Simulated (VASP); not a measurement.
Write the native input for VASP 6.6.1 that does the following.

```
Task                   : single point
Functional             : PBE
Potentials or basis    : VASP PAW PBE potentials, release 64 (Co_sv, O)
Cutoff                 : 700 eV
k mesh                 : 7 × 4 × 7
Occupations            : gaussian, width 0.05 eV
Spin                   : collinear spin, antiferromagnetic start
Starting moments       : [2.0, -2.0, 0.0, 0.0] μB
Dipole correction      : no
Further INCAR settings : ALGO = Normal; EDIFF = 1e-06; NBANDS = 35
```

The structure of CoO lies in POSCAR:

```
CoO
1.0
    1.4281496200      2.4736276900      0.0000000000
   -4.2844488400      2.4736276900      0.0000000000
    0.0000000000      0.0000000000      2.7876065300
Co O
2 2
Direct
    0.0000000000      0.0000000000      0.0000000000
    0.5000000000      0.5000000000      0.0000000000
    0.5000000000      0.8333333333      0.5000000000
    0.0000000000      0.3333333333      0.5000000000
```

One way to write it, as run:

INCAR

```
PREC = Accurate
ENCUT = 700
EDIFF = 1E-6
ISMEAR = 0
SIGMA = 0.05
LREAL = F
LASPH = T
NELM = 200
ALGO = Normal
ISIF = 2
LWAVE = F
LCHARG = T
ISPIN = 2
MAGMOM = 2 -2 0 0
LORBIT = 11
LMAXMIX = 4
GGA = PE
LELF = T
LVHAR = T
NBANDS = 35
GGA_COMPAT = F
```

KPOINTS

```
Automatic mesh
0
Gamma
  7 4 7
```

Potentials or basis: VASP PAW PBE potentials, release 64 (Co_sv, O).

Run with:

```bash
$ cat potpaw_PBE.64/Co_sv/POTCAR potpaw_PBE.64/O/POTCAR > POTCAR
$ mpirun -np 1 vasp_std > vasp.out
```

Results of the run:

The pressure is -9.1 GPa and the largest force is 0.044 eV/Å. The band gap on the k mesh is zero (filled and empty bands overlap). The net moment is 0.00 μB per cell and the site moments are Co +2.32, -2.32; O +0.13, -0.13 μB. The valence electrons inside the program's atomic spheres are Co 14.87; O 4.94.

Caveat: the stress differs along the axes, from -15 to -6 GPa; semilocal functionals often make such compounds metallic where correlation or magnetic order opens a gap, which also shifts bond lengths.

Wall time 2.2 min on 1 thread of Intel(R) Xeon(R) Platinum 8559C (Emerald Rapids), with other jobs on the host, peak memory 0.29 GiB.
